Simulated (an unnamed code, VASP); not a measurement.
Two plane-wave programs on Sc

INCAR

```
SYSTEM = Sc
ALGO     = Normal         ! electronic algorithm
EDIFF    = 1E-6           ! SCF threshold, eV
ENCUT    = 500            ! plane-wave cutoff, eV
GGA_COMPAT= .False.      
ISIF     = 2              ! what is computed and relaxed
ISMEAR   = -1             ! smearing method
LASPH    = .True.         ! aspherical terms in the spheres
LCHARG   = .False.        ! write CHGCAR
LREAL    = .False.        ! projectors in reciprocal space
LWAVE    = .False.        ! write WAVECAR
NBANDS   = 18             ! bands
NELM     = 120            ! most SCF steps
PREC     = Accurate       ! precision mode
SIGMA    = 0.01           ! smearing width, eV
```

File KPOINTS:

```
k-points
0
Gamma
  11 11 6
  0 0 0
```

The input POSCAR:

```
Sc
1.0
    3.2269060027      0.0000000000      0.0000000000
   -1.6134530014      2.7945825740      0.0000000000
    0.0000000000      0.0000000000      5.0094253455
Sc
2
Direct
    0.3333333333      0.6666666667      0.2500000000
    0.6666666667      0.3333333333      0.7500000000
```

Input for the unnamed code:

```yaml
crystal:
  lattice:
    - [3.2269060027, 0.0, 0.0]
    - [-1.6134530014, 2.794582574, 0.0]
    - [0.0, 0.0, 5.0094253455]
  atoms:
    - { symbol: Sc, position: [0.3333333333, 0.6666666667, 0.25] }
    - { symbol: Sc, position: [0.6666666667, 0.3333333333, 0.75] }
hamiltonian:
  xc: lda
  pseudopotentials:
    kind: paw
    paw:
      Sc: "pseudopotentials/Sc.paw"
basis:
  ecutwfc: 420
  fft_grid_basis: typed
kpoints:
  mp_grid: { grid: [11, 11, 6], shift: [0, 0, 0] }
magnetization:
  spin_polarized: false
scf:
  occupations: { method: fermi_dirac, width: 0.01 }
  lower_state_search: "off"
output:
  stress: true
```

Alike in both runs: task single point; functional LDA; k mesh 11 × 11 × 6; occupations fermi-dirac, width 0.01 eV; no spin polarisation.

|  | VASP | unnamed code |
| --- | --- | --- |
| version | VASP 6.6.1 | unnamed code |
| potentials or method | VASP PAW LDA potentials, release 64 (Sc_sv), cutoff 500 eV | plane waves (420 eV) with PAW, scalar-relativistic |
| valence electrons in the cell | 22 | 22 |

|  | VASP | unnamed code | unnamed code less VASP |
| --- | --- | --- | --- |
| pressure (GPa) | -0.2 | -0.3 | -0.08 |
| traceless stress, the component that is largest in VASP (GPa) | -0.08 | -0.08 | -0.003 |

LDA's correlation is that of Perdew and Zunger in VASP and of Perdew and Wang (1992) in the unnamed code.

Cost of the runs:

- unnamed code: 0.89 s of wall time on 2 threads of an Arm Neoverse V2, started by `dft run input.yaml --threads 2 --pin off --max-ram 5120MiB --backend cpu --events-out ev --progress --plain --runs-dir out`.

Each run was timed once on a host shared with other jobs, which can slow it. A time includes anything else that the run computed. The unnamed code was a development build. These times show the scale of the cost.
